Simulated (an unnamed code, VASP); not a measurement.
# Pt: VASP beside the unnamed code

INCAR

```
ALGO = Fast
EDIFF = 1E-6
ENCUT = 520
GGA = PS
ISIF = 2
ISMEAR = 0
LASPH = True
LCHARG = True
LELF = True
LREAL = False
LVHAR = True
LWAVE = False
NBANDS = 17
NELM = 80
PREC = Accurate
SIGMA = 0.15
```

Contents of KPOINTS:

```
k-points
0
Gamma
  18 18 10
```

File POSCAR:

```
Pt
1.0
    2.7251897179     -0.0363812827      0.0000000000
   -1.3941019740      2.3782741672      0.0000000000
    0.0000000000      0.0000000000      4.7069219539
Pt
2
Direct
    0.6666666667      0.3333333333      0.7500000000
    0.3333333333      0.6666666667      0.2500000000
```

Input for the unnamed code:

```yaml
crystal:
  lattice:
    - [2.7251897179, -0.0363812827, 0.0]
    - [-1.394101974, 2.3782741672, 0.0]
    - [0.0, 0.0, 4.7069219539]
  atoms:
    - { symbol: Pt, position: [0.6666666667, 0.3333333333, 0.75] }
    - { symbol: Pt, position: [0.3333333333, 0.6666666667, 0.25] }
basis:
  ecutwfc: 420
kpoints:
  mp_grid: { grid: [18, 18, 10] }
hamiltonian:
  xc: pbesol
scf:
  occupations: { method: gaussian, width: 0.15 }
output:
  forces: true
  stress: true
  eigenvalues: true
```

Change from the starting cell: engineering shear strain xy -0.0267, normal strain along z +0.0000.

Alike in both runs: task single point; functional PBEsol; k mesh 18 × 18 × 10; occupations gaussian, width 0.15 eV; no spin polarisation.

|  | VASP | unnamed code |
| --- | --- | --- |
| version | VASP 6.6.1 | unnamed code |
| potentials or method | VASP PAW PBE potentials, release 64 (Pt) | scalar-relativistic, plane waves, PAW |
| plane-wave cutoff (eV) | 520 | 420 |
| valence electrons in the cell | 20 | 36 |

```tsv
	VASP	unnamed code	unnamed code less VASP
gap on the k mesh at the Fermi level (eV)	none	none	-
pressure (GPa)	-0.1	0.3	+0.38
traceless stress, the component that is largest in VASP (GPa)	3.38	3.41	+0.027
rms of the force components (eV/Å)	0.009	0.009	+0.0001
```

VASP's potentials were made for PBE, not for PBEsol. Atom by atom the forces differ by 0.000 eV/Å (rms over components). A gap of «none» marks a metal or a gap that the smearing closes. VASP's potentials hold 20 valence electrons a cell and the unnamed code's 36, so a difference there can come from the potentials and not from the codes.

Neither program's run includes spin-orbit coupling.

How long it took:

- unnamed code: 43 s of wall time on 1 thread of an Arm Neoverse N1, started by `dft run input.yaml --threads 1 --pin off --max-ram 2048MiB --backend cpu --events-out ev --progress --plain --runs-dir out`.

Each run was timed once on a host shared with other jobs, which can slow it. A run may also have computed things that aren't shown. The unnamed code was a development build. These times show the scale of the cost.
